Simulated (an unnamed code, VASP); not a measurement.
One calculation of TiB, two programs

```
CELL_PARAMETERS angstrom
2.97126 0.00000 0.00000
-1.48563 2.57319 0.00000
0.00000 0.00000 4.85205
ATOMIC_POSITIONS crystal
Ti 0.00000 0.00000 0.00000
Ti 0.33333 0.66667 0.50000
B 0.00000 0.00000 0.37500
B 0.33333 0.66667 0.87500
```

Alike in both runs: task single point; functional PBEsol; k mesh 6 × 6 × 4; occupations gaussian, width 0.1 eV; no spin polarisation.

|  | VASP | unnamed code |
| --- | --- | --- |
| version | VASP 6.6.1 | unnamed code |
| potentials or method | VASP PAW PBE potentials, release 64 (Ti_sv, B) | scalar-relativistic, plane waves, PAW |
| plane-wave cutoff (eV) | 500 | 420 |
| valence electrons in the cell | 30 | 30 |

The unnamed code gave:

```
gap on the k mesh at the Fermi level (eV) : none
rms of the force components (eV/Å)        : 0.560
```

What did VASP give for the same quantities?

gap on the k mesh at the Fermi level (eV): none; rms of the force components (eV/Å): 0.553.

VASP's potentials were made for PBE, not for PBEsol. A gap of «none» marks a metal or a gap that the smearing closes.

The k mesh is coarse, so the values compare programs but aren't converged.

How long it took:

|  | VASP | unnamed code |
| --- | --- | --- |
| wall time | not given | 1.6 s |
| run on | 1 core | 1 thread |
| processor | Intel Xeon 8259CL | Arm Neoverse V2 |
| launch command | `mpirun -np 1 vasp_std > vasp.out` | `dft run input.yaml --threads 1 --pin off --max-ram 2560MiB --backend cpu --events-out ev --progress --plain --runs-dir out` |

Each time is that of a single run on a shared host, so it is rough. A time includes anything else that the run computed. The unnamed code was a development build. These times show the scale of the cost.
